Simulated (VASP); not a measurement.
Write the native input for VASP 6.6.1 that does the following.

```yaml
Task: relaxation of cell and atoms
Functional: PBE
Potentials_or_basis: VASP PAW PBE potentials, release 64 (Cd, O)
Cutoff: 600 eV
k_mesh: 3 × 3 × 3
Occupations: gaussian, width 0.2 eV
Spin: no spin polarisation
Dipole_correction: no
Further_INCAR_settings: ALGO = Normal; EDIFF = 1e-07; IBRION = 2; EDIFFG = -0.08; NSW = 36; ISIF = 3
```

The structure of Cd3O2 lies in POSCAR:

```
Cd3O2
1.0
   -3.6992482400      3.6992482400      3.6992482400
    3.6992482400     -3.6992482400      3.6992482400
    3.6992482400      3.6992482400     -3.6992482400
Cd O
6 4
Direct
    0.0000000000      0.7425044000      0.7425044000
    0.0000000000      0.2574956000      0.2574956000
    0.7425044000      0.0000000000      0.7425044000
    0.2574956000      0.0000000000      0.2574956000
    0.7425044000      0.7425044000      0.0000000000
    0.2574956000      0.2574956000      0.0000000000
    0.0000000000      0.5000000000      0.5000000000
    0.5000000000      0.0000000000      0.5000000000
    0.5000000000      0.5000000000      0.0000000000
    0.0000000000      0.0000000000      0.0000000000
```

The cell was generated, and may not be a known phase.

One way to write it, as run:

INCAR

```
SYSTEM = Cd3O2
PREC = Accurate
ENCUT = 600
EDIFF = 1E-7
ISMEAR = 0
SIGMA = 0.2
LREAL = .FALSE.
LASPH = .TRUE.
NELM = 120
ALGO = Normal
ISIF = 3
LWAVE = .FALSE.
LCHARG = .FALSE.
GGA = PE
IBRION = 2
NSW = 36
EDIFFG = -0.08
GGA_COMPAT = .FALSE.
NELMIN = 4
```

KPOINTS

```
regular mesh
0
G
  3 3 3
  0 0 0
```

Potentials or basis: VASP PAW PBE potentials, release 64 (Cd, O).

Run with:

```sh
$ cat potpaw_PBE.64/Cd/POTCAR potpaw_PBE.64/O/POTCAR > POTCAR
$ mpirun -np 1 vasp_std > vasp.out
```

It gave:

| Property | Result |
| --- | --- |
| Relaxed volume | 32.70 Å³/atom |
| Relaxed cell | a = 7.517 Å, b = 7.517 Å, c = 7.517 Å, α = 109.47°, β = 109.47°, γ = 109.47° |
| Space group after relaxing (to 0.1 Å) | Im-3m (No. 229) |
| Energy gained by relaxing | 1249.7 meV/atom |
| Ionic steps | 8 |
| Pressure after relaxing | -0.3 GPa |
| Largest force after relaxing | 0.040 eV/Å |
| Band gap on the k mesh | zero (bands 48 and 49 overlap by 1.01 eV) |

Caveat: the k points lie up to 0.34 Å⁻¹ apart in the final cell, too coarse for converged energies and pressures of a metal; the volume moved by over 15 % at a fixed basis, so the end points are rough; the relaxation stopped at a loose force limit of 0.08 eV/Å, so its end isn't a converged minimum.

Run time: 12 min on 1 thread of Intel Xeon 8259CL (shared host), peak memory 0.43 GiB.
